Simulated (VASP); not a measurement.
The system is MnS.

```
Mn S
1.0
     3.09904    0.00000    0.00000
     0.00000    6.19808    0.00000
     0.00000    0.00000    3.09904
Mn S
2 2
Direct
  0.50000 0.25000 0.50000
  0.50000 0.75000 0.50000
  0.00000 0.00000 0.00000
  0.00000 0.50000 0.00000
```

Base run:

```yaml
Program: VASP 6.6.1
Functional: LDA
Potentials_or_basis: VASP PAW LDA potentials, release 64 (Mn_pv, S)
Cutoff: 500 eV
k_mesh: 7 × 4 × 7
Occupations: fermi-dirac, width 0.1 eV
Spin: collinear spin, ferromagnetic start
Starting_moments: "[4.8, 4.8, 0.0, 0.0] μB"
Hubbard_terms: Mn d U = 6.0 eV
```

Its results: pressure 10.6 GPa; net moment 9.59 μB per cell; site moments Mn +4.51; S +0.06 μB.

Question: The run is repeated on the same cell with these changes: spin from collinear spin, ferromagnetic start to collinear spin, antiferromagnetic start; moments at the start from [4.8, 4.8, 0.0, 0.0] to [4.8, -4.8, 0.0, 0.0]. What comes out?

Answer: Pressure 8.6 GPa; net moment 0.00 μB per cell; site moments Mn +4.45, -4.45; S +0.00 μB.

Caveats: the cell stands under pressure; the run started ferromagnetic, and an antiferromagnetic order may lie lower in energy (at least some runs); the antiferromagnetic order is the one typed at the start, and another may lie lower (at least some runs).

Of two timed runs behind this (LDA+U single point; inputs of 4 atoms), the shorter took 92 s of wall time and the longer 2 min, on one MPI rank of Intel Xeon 8481C. Launch command: `mpirun -np 1 vasp_std > vasp.out`. The hosts were shared, so the times are rough.
